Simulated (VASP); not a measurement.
# Sr (Pm-3m) in VASP: electric field gradients with PBE

Aim: the electric field gradients of Sr with PBE.

Program: VASP 6.6.1. These are calculated values, not measurements. Logs are shortened: lines on timing, memory, paths and dates and some standing lists are left out, and cuts for length are marked.

## 1. The cell of the first run

The structure is cubic, space group Pm-3m (No. 221). The conventional cell has a = 3.927 Å, b = 3.927 Å, c = 3.927 Å, α = 90.00°, β = 90.00°, γ = 90.00°. Sr (site symmetry m-3m) has 6 Sr at 3.93 Å within 5.2 Å.

This isn't the form of Sr at room conditions, which is fcc.

## 2. Electric field gradients, PBE (60.57 Å³/atom)

Input file INCAR:

```
  PREC = Accurate
  ENCUT = 400
  EDIFF = 1E-8
  ISMEAR = -1
  SIGMA = 0.05
  LREAL = False
  LASPH = True
  NELM = 120
  ALGO = Normal
  ISIF = 2
  LWAVE = False
  LCHARG = False
  GGA = PE
  LEFG = True
  NBANDS = 11
  GGA_COMPAT = False
```

Input file KPOINTS:

```
Automatic mesh
0
Gamma
  13 13 13
```

Input file POSCAR:

```
Sr
1.0
    3.9272532927      0.0000000000      0.0000000000
    0.0000000000      3.9272532927      0.0000000000
    0.0000000000      0.0000000000      3.9272532927
Sr
1
Direct
    0.0000000000      0.0000000000      0.0000000000
```

Potentials or basis: VASP PAW PBE potentials, release 64 (Sr_sv).

Run with:

```console
cat potpaw_PBE.64/Sr_sv/POTCAR > POTCAR
mpirun -np 1 vasp_std > vasp.out
```

OUTCAR:

```text
PREC = Accurate
   ENCUT = 400
   EDIFF = 1E-8
   ISMEAR = -1
   LREAL = False
   LASPH = True
   NELM = 120
   ISIF = 2
   GGA = PE

 ion  position               nearest neighbor table
   1  0.000  0.000  0.000-

  LATTYP: Found a simple cubic cell.
 ALAT       =     3.9272532927

  Lattice vectors:

 A1 = (   3.9272532927,   0.0000000000,   0.0000000000)
 A2 = (   0.0000000000,   3.9272532927,   0.0000000000)
 A3 = (   0.0000000000,   0.0000000000,   3.9272532927)

Analysis of symmetry for initial positions (statically):
=====================================================================
 Subroutine PRICEL returns:
 Original cell was already a primitive cell.

 Routine SETGRP: Setting up the symmetry group for a
 simple cubic supercell.

 Subroutine GETGRP returns: Found 48 space group operations
 (whereof 48 operations were pure point group operations)
 out of a pool of 48 trial point group operations.

The static configuration has the point symmetry O_h .

Analysis of symmetry for dynamics (positions and initial velocities):
=====================================================================
 Subroutine PRICEL returns:
 Original cell was already a primitive cell.

 Routine SETGRP: Setting up the symmetry group for a
 simple cubic supercell.

 Subroutine GETGRP returns: Found 48 space group operations
 (whereof 48 operations were pure point group operations)
 out of a pool of 48 trial point group operations.

The dynamic configuration has the point symmetry O_h .

 Subroutine INISYM returns: Found 48 space group operations
 (whereof 48 operations are pure point group operations),
 and found     1 'primitive' translations

----------------------------------------------------------------------------------------

                                     Primitive cell

  volume of cell :      60.5713

  direct lattice vectors                    reciprocal lattice vectors
     3.927253293  0.000000000  0.000000000     0.254630890  0.000000000  0.000000000
     0.000000000  3.927253293  0.000000000     0.000000000  0.254630890  0.000000000
     0.000000000  0.000000000  3.927253293     0.000000000  0.000000000  0.254630890

  length of vectors
     3.927253293  3.927253293  3.927253293     0.254630890  0.254630890  0.254630890

  position of ions in fractional coordinates (direct lattice)
     0.000000000  0.000000000  0.000000000

  ion indices of the primitive-cell ions
   primitive index   ion index
                 1           1

----------------------------------------------------------------------------------------

 KPOINTS: Automatic mesh

Automatic generation of k-mesh.
 Grid dimensions read from file:
 generate k-points for:   13   13   13

 Generating k-lattice:

  Cartesian coordinates                     Fractional coordinates (reciprocal lattice)
     0.019586992  0.000000000  0.000000000     0.076923077  0.000000000  0.000000000
     0.000000000  0.019586992  0.000000000     0.000000000  0.076923077  0.000000000
     0.000000000  0.000000000  0.019586992     0.000000000  0.000000000  0.076923077

  Length of vectors
     0.019586992  0.019586992  0.019586992

  Shift w.r.t. Gamma in fractional coordinates (k-lattice)
     0.000000000  0.000000000  0.000000000

 Subroutine IBZKPT returns following result:
 ===========================================

 Found     84 irreducible k-points:

 Following reciprocal coordinates:
            Coordinates               Weight
  0.000000  0.000000  0.000000      1.000000
  0.076923  0.000000  0.000000      6.000000
  0.153846  0.000000  0.000000      6.000000
  0.230769  0.000000  0.000000      6.000000
  0.307692  0.000000  0.000000      6.000000
  0.384615  0.000000  0.000000      6.000000
[... 16 lines left out ...]
  0.307692  0.307692  0.000000     12.000000
  0.384615  0.307692  0.000000     24.000000
 [... further k-points ...]
   k-points           NKPTS =     84   k-points in BZ     NKDIM =     84   number of bands    NBANDS=     11
   number of dos      NEDOS =    301   number of ions     NIONS =      1
   total plane-waves  NPLWV =  21952
   dimension x,y,z NGX =    28 NGY =   28 NGZ =   28
   dimension x,y,z NGXF=    56 NGYF=   56 NGZF=   56
   ions per type =               1
   NGX,Y,Z   is equivalent  to a cutoff of  11.85, 11.85, 11.85 a.u.
   NGXF,Y,Z  is equivalent  to a cutoff of  23.71, 23.71, 23.71 a.u.
 SYSTEM =  unknown system
   PREC   = accura    normal or accurate (medium, high low for compatibility)
   ISTART =      0    job   : 0-new  1-cont  2-samecut
   ICHARG =      2    charge: 1-file 2-atom 10-const
   ISPIN  =      1    spin polarized calculation?
   LNONCOLLINEAR =      F non collinear calculations
   LSORBIT =      F    spin-orbit coupling
   LASPH  =      T    aspherical Exc in radial PAW
   ENCUT  =  400.0 eV  29.40 Ry    5.42 a.u.   6.40  6.40  6.40*2*pi/ulx,y,z
   NELM   =    120;   NELMIN=  2; NELMDL= -5     # of ELM steps
   EDIFF  = 0.1E-07   stopping-criterion for ELM
   LREAL  =      F    real-space projection
   EDIFFG = 0.1E-06   stopping-criterion for IOM
   NSW    =      0    number of steps for IOM
   IBRION =     -1    ionic relax: 0-MD 1-quasi-New 2-CG
   NFREE  =      0    steps in history (QN), initial steepest desc. (CG)
   ISIF   =      2    stress and relaxation
   ISYM   =      2    0-nonsym 1-usesym 2-fastsym
   POTIM  = 0.5000    time-step for ionic-motion
   TEBEG  =    0.0;   TEEND  =   0.0 temperature during run
   PSTRESS=    0.0 pullay stress
   NELECT =      10.0000    total number of electrons
   NUPDOWN=      -1.0000    fix difference up-down
   EMIN   =  10.00;   EMAX   =-10.00  energy-range for DOS
   EFERMI =   0.00;   METHOD = LEGACY
   ISMEAR =    -1;   SIGMA  =   0.05  broadening in eV -4-tet -1-fermi 0-gaus
   EFERMI_NEDOS =   21; number of points for ismear=-14 and -15
   IALGO  =     38    algorithm
   IMIX   =      4    mixing-type and parameters
     AMIX     =   0.40;   BMIX     =  1.00
     AMIX_MAG =   1.60;   BMIX_MAG =  1.00
  volume/ion in A,a.u.               =      60.57       408.76
  Fermi-wavevector in a.u.,A,eV,Ry     =   0.898089  1.697142 10.973961  0.806563
  Thomas-Fermi vector in A             =   2.020754
   LORBIT       =      0    0 simple, 1 ext, 2 COOP (PROOUT), +10 PAW based schemes
   GGA     = PE    functional components
   LHFCALC =     F    Hartree Fock is set to
   AEXX    =    0.0000 exact exchange contribution
   IVDW    =     0    specifies the selected vdW correction
   LEPSILON=     F    determine dielectric tensor
   LRPA    =     F    only Hartree local field effects (RPA)
 non-spin polarized calculation
  energy-cutoff  :      400.00
  volume of cell :       60.57
 maximum number of plane-waves:      1141
 NGX is ok and might be reduce to    28
   NGX = 13   NGY = 13   NGZ = 13

 number of electron      10.0000000 magnetization

 Free energy of the ion-electron system (eV)
  ---------------------------------------------------
  ext. energy  EPLUGINS =         0.00000000
  ---------------------------------------------------
  free energy    TOTEN  =        -1.25002425 eV

  energy without entropy =       -1.23781234  energy(sigma->0) =       -1.24391830

 E-fermi :   1.1085     XC(G=0):  -7.0493

 val. band max:        1.0936731699   @ k =   0.4615   0.4615   0.2308
 cond. band min:       1.1192231563   @ k =   0.3846   0.3846   0.3077
 fundamental gap:      0.0255499864
 Fermi energy:         1.1085360800

 k-point     1 :       0.0000    0.0000    0.0000
  band No.  band energies     occupation
      1     -35.8060      2.00000
      2     -17.6716      2.00000
      3     -17.6716      2.00000
      4     -17.6716      2.00000
      5      -2.2026      2.00000
      6       1.8596      0.00000
      7       1.8596      0.00000
      8       5.8167      0.00000
      9       5.8167      0.00000
     10       5.8167      0.00000
     11       8.1629      0.00000

 k-point     2 :       0.0769    0.0000    0.0000
  band No.  band energies     occupation
      1     -35.8051      2.00000
      2     -17.6850      2.00000
      3     -17.6705      2.00000
      4     -17.6705      2.00000
      5      -2.1291      2.00000
      6       1.8859      0.00000
      7       1.8913      0.00000
      8       5.6403      0.00000
      9       5.6403      0.00000
     10       5.8264      0.00000
     11       7.7644      0.00000
[... 295 lines left out ...]
 k-point    24 :       0.3846    0.3077    0.0000
  band No.  band energies     occupation
      1     -35.7847      2.00000
      2     -17.8536      2.00000
      3     -17.8053      2.00000
      4     -17.6416      2.00000
      5       0.2565      2.00000
      6       1.5325      0.00042
      7       2.8744      0.00000
      8       3.4249      0.00000
      9       4.4926      0.00000
     10       4.8483      0.00000
     11       6.9716      0.00000

 [... further k-points ...]

------------------------ aborting loop because EDIFF is reached ----------------------------------------

  FORCE on cell =-STRESS in cart. coord.  units (eV):
  Direction    XX          YY          ZZ          XY          YZ          ZX
  --------------------------------------------------------------------------------------
  -------------------------------------------------------------------------------------
  Total       -0.1424401     -0.1424401     -0.1424401     -0.0000000     -0.0000000      0.0000000
  in kB       -3.7676982     -3.7676982     -3.7676982     -0.0000000     -0.0000000      0.0000000
  external PRESSURE =      -3.7676982 kB  Pullay stress =       0.0000000 kB

 VOLUME and BASIS-vectors are now :
 -----------------------------------------------------------------------------
  energy-cutoff  :      400.00
  volume of cell :       60.57
      direct lattice vectors                 reciprocal lattice vectors
     3.927253293  0.000000000  0.000000000     0.254630890  0.000000000  0.000000000
     0.000000000  3.927253293  0.000000000     0.000000000  0.254630890  0.000000000
     0.000000000  0.000000000  3.927253293     0.000000000  0.000000000  0.254630890

 POSITION                                       TOTAL-FORCE (eV/Angst)
 -----------------------------------------------------------------------------------
      0.00000      0.00000      0.00000         0.000000      0.000000      0.000000
 -----------------------------------------------------------------------------------
    total drift:                               -0.000000     -0.000000     -0.000000

  FREE ENERGIE OF THE ION-ELECTRON SYSTEM (eV)
  ---------------------------------------------------
  free  energy   TOTEN  =        -1.2500242523 eV

  energy  without entropy=       -1.2378123409  energy(sigma->0) =       -1.24391830

 Electric field gradients (V/A^2)
---------------------------------------------------------------------
 ion       V_xx      V_yy      V_zz      V_xy      V_xz      V_yz
---------------------------------------------------------------------
   1      -0.000    -0.000    -0.000    -0.000     0.000    -0.000
---------------------------------------------------------------------

 Electric field gradients after diagonalization (V/A^2)
 (convention: |V_zz| > |V_xx| > |V_yy|)
----------------------------------------------------------------------
 ion       V_xx      V_yy      V_zz     asymmetry (V_yy - V_xx)/ V_zz
----------------------------------------------------------------------
   1      -0.000    -0.000    -0.000      -0.120
----------------------------------------------------------------------

           NMR quadrupolar parameters

 Cq : quadrupolar parameter    Cq=e*Q*V_zz/h
 eta: asymmetry parameters     (V_yy - V_xx)/ V_zz
 Q  : nuclear electric quadrupole moment in mb (millibarn)
----------------------------------------------------------------------
 ion       Cq(MHz)       eta       Q (mb)
----------------------------------------------------------------------
   1      -0.000      -0.120       1.000
----------------------------------------------------------------------
```

It took 25 s on 1 thread of Intel Xeon (Emerald Rapids), shared host; peak memory 0.18 GiB.

Results:

- Free energy: -1.2500 eV
- Pressure: -0.4 GPa
- Band gap on the k mesh: zero (bands 5 and 6 overlap by 0.67 eV)
- Largest electric field gradient by atom: under 0.05 V/Å² on every atom

The gap in the log of VASP goes by the Fermi energy; the results here count the filled bands.